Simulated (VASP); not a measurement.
Wanted: the native input for a VASP 6.6.1 run.

* Task: relaxation of the atoms
* Functional: PBEsol
* Potentials or basis: VASP PAW PBE potentials, release 64 (Si, B)
* Cutoff: 520 eV
* k mesh: 2 × 2 × 2
* Occupations: gaussian, width 0.02 eV
* Spin: collinear spin
* Starting moments: [0.0, 0.0, 0.0, 0.0, 0.0, 0.0, 0.0, 0.0, 0.0, 0.0, 0.0, 0.0, 0.0, 0.0, 0.0, 0.0, 1.0] μB
* Dipole correction: no
* Further INCAR settings: LREAL = Auto; ALGO = Normal; EDIFF = 1e-07; IBRION = 2; EDIFFG = -0.03; NSW = 80

The structure of Si16B (a cell with a defect) lies in POSCAR:

```
Si16B
1.0
    0.0000000000      5.4300000000      5.4300000000
    5.4300000000      0.0000000000      5.4300000000
    5.4300000000      5.4300000000      0.0000000000
Si B
16 1
Direct
    0.0000000000      0.0000000000      0.0000000000
    0.1250000000      0.1250000000      0.1250000000
    0.0000000000      0.0000000000      0.5000000000
    0.1250000000      0.1250000000      0.6250000000
    0.0000000000      0.5000000000      0.0000000000
    0.1250000000      0.6250000000      0.1250000000
    0.0000000000      0.5000000000      0.5000000000
    0.1250000000      0.6250000000      0.6250000000
    0.5000000000      0.0000000000      0.0000000000
    0.6250000000      0.1250000000      0.1250000000
    0.5000000000      0.0000000000      0.5000000000
    0.6250000000      0.1250000000      0.6250000000
    0.5000000000      0.5000000000      0.0000000000
    0.6250000000      0.6250000000      0.1250000000
    0.5000000000      0.5000000000      0.5000000000
    0.6250000000      0.6250000000      0.6250000000
    0.7438885000      0.7608539600      0.7560513400
```

These files were run (other wordings do the same):

INCAR

```
SYSTEM = Si16B
PREC = Accurate ; ENCUT = 520
EDIFF = 1E-7 ; ISMEAR = 0
SIGMA = 0.02 ; LREAL = Auto
LASPH = .True. ; NELM = 150
ALGO = Normal ; ISIF = 2
LWAVE = .False. ; LCHARG = .False.
ISPIN = 2 ; MAGMOM = 0 0 0 0 0 0 0 0 0 0 0 0 0 0 0 0 1
LORBIT = 11 ; GGA = PS
IBRION = 2 ; NSW = 80
EDIFFG = -0.03 ; KPAR = 2
```

KPOINTS

```
regular mesh
0
Gamma
  2 2 2
  0 0 0
```

Potentials or basis: VASP PAW PBE potentials, release 64 (Si, B).

Command:

```bash
$ cat potpaw_PBE.64/Si/POTCAR potpaw_PBE.64/B/POTCAR > POTCAR
$ mpirun -np 4 vasp_std > vasp.out
```

Results of the run:

The energy gained by relaxing is 4.9 meV/atom. The ionic steps are 9. The pressure after relaxing is 1.3 GPa and the largest force after relaxing is 0.029 eV/Å. The net moment is 0.00 μB per cell and the valence electrons inside the program's atomic spheres are Si 1.70, 1.69, 1.68, 1.67 (each value once); B 1.58.

Caveat: the k points lie up to 0.50 Å⁻¹ apart; the PAW data sets were made with another functional, which shifts forces and pressure a little.

Wall time 8.4 min on 4 MPI ranks on Intel(R) Xeon(R) Platinum 8488C (Sapphire Rapids), with other jobs on the host, peak memory 0.45 GiB a rank.
